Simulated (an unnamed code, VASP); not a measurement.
**Two plane-wave programs on NaF**

```
Na F
1.0
     0.00000    2.32330    2.32330
     2.32330    0.00000    2.32330
     2.32330    2.32330    0.00000
Na F
1 1
Direct
  0.00000 0.00000 0.00000
  0.50000 0.50000 0.50000
```

Alike in both runs: task single point; functional PBE; k mesh 8 × 8 × 8; occupations gaussian, width 0.05 eV; no spin polarisation.

|  | VASP | unnamed code |
| --- | --- | --- |
| version | VASP 6.6.1 | unnamed code |
| potentials or method | VASP PAW PBE potentials, release 64 (Na_pv, F) | scalar-relativistic, plane waves, PAW |
| plane-wave cutoff (eV) | 600 | 420 |
| valence electrons in the cell | 14 | 16 |

|  | VASP | unnamed code | unnamed code less VASP |
| --- | --- | --- | --- |
| gap on the k mesh at the Fermi level (eV) | 6.26 | 6.27 | +0.014 |
| least direct gap on the mesh (eV) | 6.26 | 6.27 | +0.014 |
| pressure (GPa) | 1.5 | 1.7 | +0.24 |

VASP's potentials hold 14 valence electrons a cell and the unnamed code's 16, so a difference there can come from the potentials and not from the codes.

Cost of the runs:

- unnamed code: 0.27 s of wall time on 4 threads of an Arm Neoverse V2, started by `dft run input.yaml --threads 4 --pin off --max-ram 8192MiB --backend cpu --events-out ev --progress --plain --runs-dir out`.

Each time is that of a single run on a host shared with other jobs, which can slow it. A time includes anything else that the run computed. The unnamed code was a development build.
